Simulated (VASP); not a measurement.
# Mg2Zn3Te5 (R3m) in VASP: relaxation of cell and atoms with PBE

Aim: the relaxation of cell and atoms of Mg2Zn3Te5 with PBE.

Everything below comes from runs of VASP 6.6.1. Logs are shortened: lines on timing, memory, paths and dates and some standing lists are left out, and cuts for length are marked.

### 1 The cell of the first run

It takes space group R3m (No. 160, trigonal). The conventional cell has a = 4.453 Å, b = 4.453 Å, c = 54.911 Å, α = 90.00°, β = 90.00°, γ = 120.00°. Within 3.7 Å of Mg (site symmetry 3m) lie 4 Te at 2.77 to 2.82 Å. Mg (site symmetry 3m) has 4 Te at 2.77 to 2.81 Å within 3.7 Å. Zn (site symmetry 3m) has 4 Te at 2.67 to 2.71 Å within 3.5 Å. Zn (site symmetry 3m) has 4 Te at 2.68 to 2.71 Å within 3.5 Å. Zn (site symmetry 3m) has 4 Te at 2.68 to 2.71 Å within 3.5 Å. Te (site symmetry 3m) has 3 Zn at 2.71 Å and 1 Mg at 2.82 Å within 3.6 Å. Te (site symmetry 3m) has 4 Mg at 2.77 to 2.81 Å within 3.7 Å. Within 3.5 Å of Te (site symmetry 3m) lie 1 Zn at 2.68 Å and 3 Mg at 2.77 Å.

### 2 Relaxation of cell and atoms, PBE

Input file INCAR:

```
  ALGO = Normal
  EDIFF = 1E-7
  EDIFFG = -0.01
  ENCUT = 600
  GGA = PE
  GGA_COMPAT = False
  IBRION = 2
  ISIF = 3
  ISMEAR = 0
  KPAR = 4
  LASPH = True
  LCHARG = False
  LREAL = False
  LWAVE = False
  NELM = 120
  NELMIN = 4
  NSW = 100
  PREC = Accurate
  SIGMA = 0.02
```

Input file KPOINTS:

```
k-points
0
Gamma
  6 6 6
```

Input file POSCAR:

```
Mg2Zn3Te5
1.0
    2.2265782000      1.2855155000     18.3038002000
   -2.2265782000      1.2855155000     18.3038002000
    0.0000000000     -2.5710310000     18.3038002000
Mg Zn Te
2 3 5
Direct
    0.3979450000      0.3979450000      0.3979450000
    0.8015040000      0.8015040000      0.8015040000
    0.9975460000      0.9975460000      0.9975460000
    0.2024120000      0.2024120000      0.2024120000
    0.6000090000      0.6000090000      0.6000090000
    0.3465840000      0.3465840000      0.3465840000
    0.7502830000      0.7502830000      0.7502830000
    0.1536370000      0.1536370000      0.1536370000
    0.5512410000      0.5512410000      0.5512410000
    0.9488390000      0.9488390000      0.9488390000
```

Potentials or basis: VASP PAW PBE potentials, release 64 (Mg, Zn, Te).

Started as:

```bash
cat potpaw_PBE.64/Mg/POTCAR potpaw_PBE.64/Zn/POTCAR potpaw_PBE.64/Te/POTCAR > POTCAR
mpirun -np 4 vasp_std > vasp.out
```

OUTCAR:

```text
EDIFF = 1E-7
   EDIFFG = -0.01
   ENCUT = 600
   GGA = PE
   IBRION = 2
   ISIF = 3
   ISMEAR = 0
   LASPH = True
   LREAL = False
   NELM = 120
   NELMIN = 4
   NSW = 100
   PREC = Accurate

 ion  position               nearest neighbor table
   1  0.398  0.398  0.398-   7 2.77   7 2.77   7 2.77   6 2.82
   2  0.802  0.802  0.802-   8 2.77   8 2.77   8 2.77   7 2.81
   3  0.998  0.998  0.998-  10 2.67   6 2.71   6 2.71   6 2.71
   4  0.202  0.202  0.202-   8 2.68   9 2.71   9 2.71   9 2.71
   5  0.600  0.600  0.600-   9 2.68  10 2.71  10 2.71  10 2.71
   6  0.347  0.347  0.347-   3 2.71   3 2.71   3 2.71   1 2.82
   7  0.750  0.750  0.750-   1 2.77   1 2.77   1 2.77   2 2.81
   8  0.154  0.154  0.154-   4 2.68   2 2.77   2 2.77   2 2.77
   9  0.551  0.551  0.551-   5 2.68   4 2.71   4 2.71   4 2.71
  10  0.949  0.949  0.949-   3 2.67   5 2.71   5 2.71   5 2.71

  LATTYP: Found a trigonal (rhomboedric) cell.
 ALAT       =    18.4834872885
 COS(alpha) =     0.9709772833

  Lattice vectors:

 A1 = (   2.2265782000,   1.2855155000,  18.3038002000)
 A2 = (  -2.2265782000,   1.2855155000,  18.3038002000)
 A3 = (   0.0000000000,  -2.5710310000,  18.3038002000)

Analysis of symmetry for initial positions (statically):
=====================================================================
 Subroutine PRICEL returns:
 Original cell was already a primitive cell.

 Routine SETGRP: Setting up the symmetry group for a
 trigonal (rhombohedral) supercell.

 Subroutine GETGRP returns: Found  6 space group operations
 (whereof  6 operations were pure point group operations)
 out of a pool of 12 trial point group operations.

The static configuration has the point symmetry C_3v.

Analysis of symmetry for dynamics (positions and initial velocities):
=====================================================================
 Subroutine PRICEL returns:
 Original cell was already a primitive cell.

 Routine SETGRP: Setting up the symmetry group for a
 trigonal (rhombohedral) supercell.

 Subroutine GETGRP returns: Found  6 space group operations
 (whereof  6 operations were pure point group operations)
 out of a pool of 12 trial point group operations.

The dynamic configuration has the point symmetry C_3v.

 Subroutine INISYM returns: Found  6 space group operations
 (whereof  6 operations are pure point group operations),
 and found     1 'primitive' translations

----------------------------------------------------------------------------------------
[... 121 lines left out ...]
   NUPDOWN=      -1.0000    fix difference up-down
   EMIN   =  10.00;   EMAX   =-10.00  energy-range for DOS
   EFERMI =   0.00;   METHOD = LEGACY
   ISMEAR =     0;   SIGMA  =   0.02  broadening in eV -4-tet -1-fermi 0-gaus
   EFERMI_NEDOS =   21; number of points for ismear=-14 and -15
   IALGO  =     38    algorithm
   IMIX   =      4    mixing-type and parameters
     AMIX     =   0.40;   BMIX     =  1.00
     AMIX_MAG =   1.60;   BMIX_MAG =  1.00
  volume/ion in A,a.u.               =      31.43       212.13
  Fermi-wavevector in a.u.,A,eV,Ry     =   0.992289  1.875155 13.396810  0.984638
  Thomas-Fermi vector in A             =   2.124091
   LORBIT       =      0    0 simple, 1 ext, 2 COOP (PROOUT), +10 PAW based schemes
   GGA     = PE    functional components
   LHFCALC =     F    Hartree Fock is set to
   AEXX    =    0.0000 exact exchange contribution
   IVDW    =     0    specifies the selected vdW correction
   LEPSILON=     F    determine dielectric tensor
   LRPA    =     F    only Hartree local field effects (RPA)
 conjugate gradient relaxation of ions
 non-spin polarized calculation
 Gauss-broadening in eV      SIGMA  =   0.02
  energy-cutoff  :      600.00
  volume of cell :      314.35
 maximum number of plane-waves:     10542
 NGX is ok and might be reduce to   150

 number of electron      69.9999994 magnetization

 Free energy of the ion-electron system (eV)
  ---------------------------------------------------
  ext. energy  EPLUGINS =         0.00000000
  ---------------------------------------------------
  free energy    TOTEN  =       -28.23514319 eV

  energy without entropy =      -28.23514319  energy(sigma->0) =      -28.23514319

 E-fermi :   2.5545     XC(G=0):  -8.3461

 val. band max:        2.4299235900   @ k =   0.0000   0.0000   0.0000
 cond. band min:       3.6937087780   @ k =   0.0000   0.0000   0.0000
 fundamental gap:      1.2637851880
 Fermi energy:         2.5544898878

 k-point     1 :       0.0000    0.0000    0.0000
  band No.  band energies     occupation
      1      -8.7147      2.00000
      2      -8.4503      2.00000
      3      -8.2265      2.00000
      4      -7.9917      2.00000
      5      -7.8230      2.00000
      6      -4.1187      2.00000
[... 1069 lines left out ...]
     41       6.6405      0.00000
     42       6.7615      0.00000

 [... further k-points ...]

------------------------ aborting loop because EDIFF is reached ----------------------------------------

  FORCE on cell =-STRESS in cart. coord.  units (eV):
  Direction    XX          YY          ZZ          XY          YZ          ZX
  --------------------------------------------------------------------------------------
  -------------------------------------------------------------------------------------
  Total        0.0498568      0.0498568      0.0360057      0.0000000     -0.0000000      0.0000000
  in kB        0.2541133      0.2541133      0.1835159      0.0000000     -0.0000000      0.0000000
  external PRESSURE =       0.2305808 kB  Pullay stress =       0.0000000 kB

 VOLUME and BASIS-vectors are now :
 -----------------------------------------------------------------------------
  energy-cutoff  :      600.00
  volume of cell :      314.35
      direct lattice vectors                 reciprocal lattice vectors
     2.226578200  1.285515500 18.303800200     0.224559820  0.129649675  0.018211154
    -2.226578200  1.285515500 18.303800200    -0.224559820  0.129649675  0.018211154
     0.000000000 -2.571031000 18.303800200     0.000000000 -0.259299350  0.018211154

 POSITION                                       TOTAL-FORCE (eV/Angst)
 -----------------------------------------------------------------------------------
      0.00000      0.00000     21.85172         0.000000      0.000000     -0.002972
      0.00000      0.00000     44.01171         0.000000      0.000000     -0.002562
      0.00000      0.00000     54.77665         0.000000      0.000000      0.001524
      0.00000      0.00000     11.11473         0.000000      0.000000      0.002649
      0.00000      0.00000     32.94733         0.000000      0.000000      0.001214
      0.00000      0.00000     19.03141         0.000000     -0.000000      0.009702
      0.00000      0.00000     41.19909         0.000000      0.000000      0.002101
      0.00000      0.00000      8.43642         0.000000     -0.000000     -0.008944
      0.00000      0.00000     30.26942         0.000000      0.000000      0.000262
      0.00000      0.00000     52.10208         0.000000      0.000000     -0.002976
 -----------------------------------------------------------------------------------
    total drift:                                0.000000     -0.000004     -0.000243

  FREE ENERGIE OF THE ION-ELECTRON SYSTEM (eV)
  ---------------------------------------------------
  free  energy   TOTEN  =       -28.2351431915 eV

  energy  without entropy=      -28.2351431915  energy(sigma->0) =      -28.23514319

 reached required accuracy - stopping structural energy minimisation
```

CONTCAR:

```text
Mg2Zn3Te5
   1.00000000000000
     2.2265782000000001    1.2855155000000000   18.3038002000000013
    -2.2265782000000001    1.2855155000000000   18.3038002000000013
     0.0000000000000000   -2.5710310000000001   18.3038002000000013
  Mg              Zn              Te
     2     3     5
Direct
     0.3979450000000000    0.3979450000000000    0.3979450000000000
     0.8015040000000013    0.8015040000000013    0.8015040000000013
     0.9975459999999998    0.9975459999999998    0.9975459999999998
     0.2024120000000025    0.2024120000000025    0.2024120000000025
     0.6000090000000000    0.6000090000000000    0.6000090000000000
     0.3465840000000000    0.3465840000000000    0.3465840000000000
     0.7502830000000031    0.7502830000000031    0.7502830000000031
     0.1536370000000034    0.1536370000000034    0.1536370000000034
     0.5512409999999974    0.5512409999999974    0.5512409999999974
     0.9488389999999995    0.9488389999999995    0.9488389999999995

  0.00000000E+00  0.00000000E+00  0.00000000E+00
  0.00000000E+00  0.00000000E+00  0.00000000E+00
  0.00000000E+00  0.00000000E+00  0.00000000E+00
  0.00000000E+00  0.00000000E+00  0.00000000E+00
  0.00000000E+00  0.00000000E+00  0.00000000E+00
  0.00000000E+00  0.00000000E+00  0.00000000E+00
  0.00000000E+00  0.00000000E+00  0.00000000E+00
  0.00000000E+00  0.00000000E+00  0.00000000E+00
  0.00000000E+00  0.00000000E+00  0.00000000E+00
  0.00000000E+00  0.00000000E+00  0.00000000E+00
```

It took 49 min on 4 MPI ranks of Intel Xeon Platinum 8488C (Sapphire Rapids), shared host; peak memory 5.2 GiB.

Results:

```
Free energy                  : -28.2351 eV
Pressure after relaxing      : 0.0 GPa
Largest force after relaxing : 0.010 eV/Å
Band gap on the k mesh       : 1.26 eV
```

Forces in eV/Å, atoms in the order of the input:
```
Mg   0.000  0.000 -0.003
Mg   0.000  0.000 -0.003
Zn   0.000  0.000  0.002
Zn   0.000  0.000  0.003
Zn   0.000  0.000  0.001
Te   0.000  0.000  0.010
Te   0.000  0.000  0.002
Te   0.000  0.000 -0.009
Te   0.000  0.000  0.000
Te   0.000  0.000 -0.003
```

Final structure:
```cif
data_structure
_symmetry_space_group_name_H-M 'P 1'
_symmetry_Int_Tables_number 1
_cell_length_a 18.4835
_cell_length_b 18.4835
_cell_length_c 18.4835
_cell_angle_alpha 13.838
_cell_angle_beta 13.838
_cell_angle_gamma 13.838
_cell_volume 314.35
loop_
_atom_site_label
_atom_site_type_symbol
_atom_site_fract_x
_atom_site_fract_y
_atom_site_fract_z
_atom_site_occupancy
Mg1 Mg 0.39794 0.39794 0.39794 1
Mg2 Mg 0.80150 0.80150 0.80150 1
Zn1 Zn 0.99755 0.99755 0.99755 1
Zn2 Zn 0.20241 0.20241 0.20241 1
Zn3 Zn 0.60001 0.60001 0.60001 1
Te1 Te 0.34658 0.34658 0.34658 1
Te2 Te 0.75028 0.75028 0.75028 1
Te3 Te 0.15364 0.15364 0.15364 1
Te4 Te 0.55124 0.55124 0.55124 1
Te5 Te 0.94884 0.94884 0.94884 1
```

Caveat: the relaxation stopped at its first step, so nothing moved; spin-orbit coupling is left out, which moves the levels of the heavy elements. A k mesh can miss the band edges.
